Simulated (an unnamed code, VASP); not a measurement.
# Two plane-wave programs on Zn5Se8

```
Zn Se
1.0
    -0.87180    4.52871   -6.76736
    -5.21697    0.91499   -6.80051
    -6.13703    5.38289    0.02103
Zn Se
5 8
Direct
  0.51184 0.00686 0.49156
  0.17761 0.88918 0.49777
  0.51442 0.01934 0.98379
  0.38748 0.67996 0.93318
  0.02344 0.53227 0.97023
  0.64618 0.07949 0.14478
  0.10917 0.11088 0.14497
  0.61432 0.60647 0.13299
  0.13509 0.58518 0.15392
  0.57908 0.14666 0.63098
  0.09742 0.12001 0.65729
  0.62131 0.59612 0.62457
  0.08478 0.63500 0.62376
```

Alike in both runs: functional PBE; k mesh 4 × 4 × 3; occupations gaussian, width 0.1 eV; no spin polarisation.

The unnamed code relaxed the structure, and its values are those at the end. VASP's run is a single point on that final structure, the one shown.

|  | VASP | unnamed code |
| --- | --- | --- |
| version | VASP 6.6.1 | unnamed code |
| potentials or method | VASP PAW PBE potentials, release 64 (Zn, Se) | scalar-relativistic, plane waves, PAW |
| plane-wave cutoff (eV) | 520 | 420 |
| valence electrons in the cell | 108 | 188 |

VASP gave:

- gap on the k mesh at the Fermi level (eV): none
- pressure (GPa): 0.2
- rms of the force components (eV/Å): 0.020

Q: Estimate the unnamed code's values.

A: gap on the k mesh at the Fermi level (eV): none; pressure (GPa): 0.0; rms of the force components (eV/Å): 0.014.

A gap of «none» marks a metal or a gap that the smearing closes. With one functional, cell and mesh, what is left measures potentials, basis and numerics. VASP's potentials hold 108 valence electrons a cell and the unnamed code's 188, so a difference there can come from the potentials and not from the codes.

Time and hardware:

- unnamed code: 229 s of wall time on 4 threads of an Intel Xeon Platinum 8488C (Sapphire Rapids), started by `dft run input.yaml --threads 4 --pin off --max-ram 9216MiB --backend cpu --events-out ev --progress --plain --runs-dir out`.

Each time is that of a single run on a host shared with other jobs, which can slow it. The unnamed code's time covers its whole relaxation, of 10 steps. The unnamed code was a development build.
